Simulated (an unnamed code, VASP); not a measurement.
**As in VASP and in the unnamed code**

```xyz
1
Lattice="0.0000 2.1942 2.1942 2.1942 0.0000 2.1942 2.1942 2.1942 0.0000" Properties=species:S:1:pos:R:3 pbc="T T T"
As    0.0000    0.0000    0.0000
```

Alike in both runs: task single point; functional PBE; k mesh 16 × 16 × 16; occupations gaussian, width 0.1 eV; no spin polarisation.

|  | VASP | unnamed code |
| --- | --- | --- |
| version | VASP 6.6.1 | unnamed code |
| potentials or method | VASP PAW PBE potentials, release 64 (As) | scalar-relativistic, plane waves, PAW |
| plane-wave cutoff (eV) | 520 | 420 |
| valence electrons in the cell | 5 | 15 |

```csv
,VASP,unnamed code,unnamed code less VASP
gap on the k mesh at the Fermi level (eV),none,none,-
pressure (GPa),-5.7,-5.7,0.00
```

A gap of «none» marks a metal or a gap that the smearing closes. The functional is the same, so the differences come from potentials, cutoffs and numerics. VASP's potentials hold 5 valence electrons a cell and the unnamed code's 15, so a difference there can come from the potentials and not from the codes.

Cost of the runs:

|  | VASP | unnamed code |
| --- | --- | --- |
| wall time | not given | 4.4 s |
| run on | 1 core | 1 thread |
| processor | Intel Xeon Platinum 8559C (Emerald Rapids) | not recorded |
| launch command | `mpirun -np 1 vasp_std > vasp.out` | `dft run input.yaml --threads 1 --pin off --max-ram 1331MiB --backend cpu --events-out ev --progress --plain --runs-dir out` |

Each time is that of a single run on a shared host, so it is rough. A time includes anything else that the run computed. The unnamed code was a development build. These times show the scale of the cost.
